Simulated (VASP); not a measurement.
**GaN: single point with PBE**

The system is GaN.

```
Ga N
1.0
    -3.21843    0.00000    0.00000
    -1.60921   -2.78724    0.00000
     0.00000    0.00000   11.48606
Ga N
4 4
Cartesian
  -1.6092 -0.9291 1.6339
  -1.6092 -0.9291 6.8769
  -3.2184 -1.8582 9.4984
  -3.2184 -1.8582 4.2554
  -1.6092 -0.9291 8.8522
  -1.6092 -0.9291 3.6091
  -3.2184 -1.8582 0.9876
  -3.2184 -1.8582 6.2307
```

```yaml
Program: VASP 6.6.1
Task: single point
Functional: PBE
Potentials_or_basis: VASP PAW PBE potentials, release 64 (Ga_d, N)
Cutoff: 520 eV
k_mesh: 10 × 10 × 3
Occupations: gaussian, width 0.05 eV
Spin: no spin polarisation
Dipole_correction: no
Further_INCAR_settings: ALGO = Normal; EDIFF = 1e-06; NBANDS = 46
```

* Pressure: -2.8 GPa
* Largest force: 1.843 eV/Å
* Band gap on the k mesh: zero (filled and empty bands touch)

Forces in eV/Å, atoms in the order of the input:
```
Ga   0.000  0.000 -1.843
Ga   0.000  0.000 -0.846
Ga   0.000  0.000  1.249
Ga   0.000  0.000 -0.855
N    0.000  0.000  0.926
N    0.000  0.000  0.924
N    0.000  0.000 -0.349
N    0.000  0.000  0.794
```

Stress tensor (GPa, compression positive):
```
-0.65  0.00  0.00
 0.00 -0.65  0.00
 0.00  0.00 -6.99
```

Levels at points of the mesh, in eV from the Fermi level:
| k point | band 34 | band 35 | band 36 | band 37 | band 38 | band 39 |
| --- | --- | --- | --- | --- | --- | --- |
| (0.00, 0.00, 0.00) | -1.04 | -0.58 | -0.03 | -0.03 | 2.02 | 2.74 |
| (0.50, 0.00, 0.00) | -2.65 | -1.36 | -1.30 | 1.24 | 2.55 | 3.49 |

It took 2.3 min on 1 thread of Intel(R) Xeon(R) 6975P-C (Granite Rapids), on a shared host, peak memory 0.28 GiB.

Caveat: forces of over 1 eV/Å act on the atoms, so gaps and moduli don't describe the material at rest.
